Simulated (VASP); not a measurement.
A run of VASP 6.6.1 is set up as follows.

Contents of INCAR:

```
SYSTEM = CsSeI3
PREC     = Accurate       ! precision mode
ENCUT    = 520            ! plane-wave cutoff, eV
EDIFF    = 1E-6           ! SCF threshold, eV
ISMEAR   = 0              ! smearing method
SIGMA    = 0.2699         ! smearing width, eV
LREAL    = .FALSE.        ! projectors in reciprocal space
LASPH    = .TRUE.         ! aspherical terms in the spheres
NELM     = 100            ! most SCF steps
ALGO     = Normal         ! electronic algorithm
ISIF     = 2              ! what is computed and relaxed
LWAVE    = .FALSE.        ! write WAVECAR
LCHARG   = .FALSE.        ! write CHGCAR
GGA      = PE             ! functional
NBANDS   = 47             ! bands
```

Contents of KPOINTS:

```
regular mesh
0
G
  5 5 5
  0 0 0
```

The input POSCAR:

```
CsSeI3
1.0
    4.0965090000      7.0953620000      0.0000000000
   -4.0965090000      7.0953620000      0.0000000000
    0.0000000000      0.0000000000      6.8315500000
Cs I Se
2 6 2
Direct
    0.3333000000      0.3334000000      0.2500000000
    0.6666000000      0.6667000000      0.7500000000
    0.1690000000      0.6620000000      0.7500000000
    0.3380000000      0.8310000000      0.2500000000
    0.1690000000      0.1690000000      0.7500000000
    0.8310000000      0.3380000000      0.2500000000
    0.6620000000      0.1690000000      0.7500000000
    0.8310000000      0.8310000000      0.2500000000
    0.0000000000      0.0000000000      0.0000000000
    0.0000000000      0.0000000000      0.5000000000
```

Potentials or basis: VASP PAW PBE potentials, release 64 (Cs_sv, I, Se).

Launch:

```console
$ cat potpaw_PBE.64/Cs_sv/POTCAR potpaw_PBE.64/I/POTCAR potpaw_PBE.64/Se/POTCAR > POTCAR
$ mpirun -np 1 vasp_std > vasp.out
```

(1) Predict the largest force.

(2) Estimate the pressure.

(3) What does it give for the band gap on the k mesh?

Results:

(1) 0.874 eV/Å.

(2) 2.4 GPa.

(3) zero (band 36 reaches 3.53 eV, above the bottom of band 37 at 3.45 eV).

Caveat: spin-orbit coupling is left out, which moves the levels of the heavy elements.

Cost: the PBE single point behind this (10 atoms in its input) took 15 min (wall time) on one MPI rank of AMD EPYC 7R13. The host was shared, so the time is rough.
